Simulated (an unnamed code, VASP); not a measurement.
## One calculation of BePt3, two programs

```
CELL_PARAMETERS angstrom
0.00000 3.83903 0.00000
0.00000 0.00000 3.83903
7.67805 0.00000 0.00000
ATOMIC_POSITIONS crystal
Be 0.00000 0.00000 0.00000
Be 0.00000 0.00000 0.50000
Pt 0.50000 0.50000 0.50000
Pt 0.50000 0.50000 0.00000
Pt 0.00000 0.50000 0.25000
Pt 0.00000 0.50000 0.75000
Pt 0.50000 0.00000 0.25000
Pt 0.50000 0.00000 0.75000
```

Alike in both runs: task single point; functional PBE; k mesh 6 × 6 × 4; occupations gaussian, width 0.1 eV; no spin polarisation.

```csv
,VASP,unnamed code
version,VASP 6.6.1,unnamed code
potentials or method,"VASP PAW PBE potentials, release 64 (Be, Pt)","scalar-relativistic, plane waves, PAW"
plane-wave cutoff (eV),520,420
valence electrons in the cell,64,112
```

VASP gave:

| Property | Result |
| --- | --- |
| gap on the k mesh at the Fermi level (eV) | none |
| pressure (GPa) | -0.4 |

Estimate the unnamed code's values.

gap on the k mesh at the Fermi level (eV): none; pressure (GPa): 0.0.

A gap of «none» marks a metal or a gap that the smearing closes. VASP's potentials hold 64 valence electrons a cell and the unnamed code's 112, so a difference there can come from the potentials and not from the codes.

Spin-orbit coupling is off throughout.

How long it took:

- unnamed code: 11 s of wall time on 1 thread of an Arm Neoverse V2, started by `dft run input.yaml --threads 1 --pin off --max-ram 2560MiB --backend cpu --events-out ev --progress --plain --runs-dir out`.

Each run was timed once on a shared host, so it is rough. A time includes anything else that the run computed. The unnamed code was a development build. These times show the scale of the cost.
